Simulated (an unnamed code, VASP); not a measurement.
PtPb: VASP beside the unnamed code

Contents of INCAR:

```
SYSTEM = PtPb
ALGO = Normal
EDIFF = 1E-8
ENCUT = 520
GGA = CA
ISIF = 2
ISMEAR = -1
LASPH = .TRUE.
LCHARG = .FALSE.
LEFG = .TRUE.
LREAL = .FALSE.
LWAVE = .FALSE.
NBANDS = 32
NELM = 80
PREC = Accurate
SIGMA = 0.05
```

File KPOINTS:

```
k-points
0
G
  10 10 7
  0 0 0
```

File POSCAR:

```
PtPb
1.0
    4.3059283585      0.0000000000      0.0000000000
   -2.1529641793      3.7290433454      0.0000000000
    0.0000000000      0.0000000000      5.5277977072
Pt Pb
2 2
Direct
    0.3333333333      0.6666666667      0.2500000000
    0.6666666667      0.3333333333      0.7500000000
    0.0000000000      0.0000000000      0.0000000000
    0.0000000000      0.0000000000      0.5000000000
```

Input for the unnamed code:

```yaml
crystal:
  lattice:
    - [4.3059283585, 0.0, 0.0]
    - [-2.1529641793, 3.7290433454, 0.0]
    - [0.0, 0.0, 5.5277977072]
  atoms:
    - { symbol: Pt, position: [0.3333333333, 0.6666666667, 0.25] }
    - { symbol: Pt, position: [0.6666666667, 0.3333333333, 0.75] }
    - { symbol: Pb, position: [0.0, 0.0, 0.0] }
    - { symbol: Pb, position: [0.0, 0.0, 0.5] }
kpoints:
  mp_grid: { grid: [10, 10, 7] }
scf:
  occupations: { method: fermi_dirac, width: 0.05 }
hamiltonian:
  xc: lda
  pseudopotentials: { kind: paw }
output:
  forces: true
  stress: true
  eigenvalues: true
  efg: { contact_densities: true }
  write_density: true
  write_potential: true
  elf: true
  volumetric_format: npy
```

Change from the starting cell: volume scaled by 1.04, PAW files.

Alike in both runs: task electric field gradients; functional LDA; k mesh 10 × 10 × 7; occupations fermi-dirac, width 0.05 eV; no spin polarisation.

|  | VASP | unnamed code |
| --- | --- | --- |
| version | VASP 6.6.1 | unnamed code |
| potentials or method | VASP PAW LDA potentials, release 64 (Pt, Pb_d) | PAW with the unnamed code's default frozen-core files, scalar-relativistic |
| plane-wave cutoff (eV) | 520 | 420 |
| valence electrons in the cell | 48 | 64 |

```tsv
	VASP	unnamed code	unnamed code less VASP
pressure (GPa)	2.1	1.9	-0.24
traceless stress, the component that is largest in VASP (GPa)	16.03	16.10	+0.067
size of Vzz on the site where it differs most (V/Å²)	11.4	75.8	+64.32
```

LDA's correlation is that of Perdew and Zunger in VASP and of Perdew and Wang (1992) in the unnamed code. One of these differences is far larger than is usual between the two programs; its cause wasn't traced. VASP's potentials hold 48 valence electrons a cell and the unnamed code's 64, so a difference there can come from the potentials and not from the codes.

Spin-orbit coupling is off throughout.

Cost of the runs:

|  | VASP | unnamed code |
| --- | --- | --- |
| wall time | not given | 17 s |
| run on | 1 core | 1 thread |
| processor | Intel Xeon 8259CL | Arm Neoverse V2 |
| launch command | `mpirun -np 1 vasp_std > vasp.out` | `dft run input.yaml --threads 1 --pin off --max-ram 4096MiB --backend cpu --events-out ev --progress --plain --runs-dir out` |

Each run was timed once on a shared host, so it is rough. A time includes anything else that the run computed. The unnamed code was a development build.
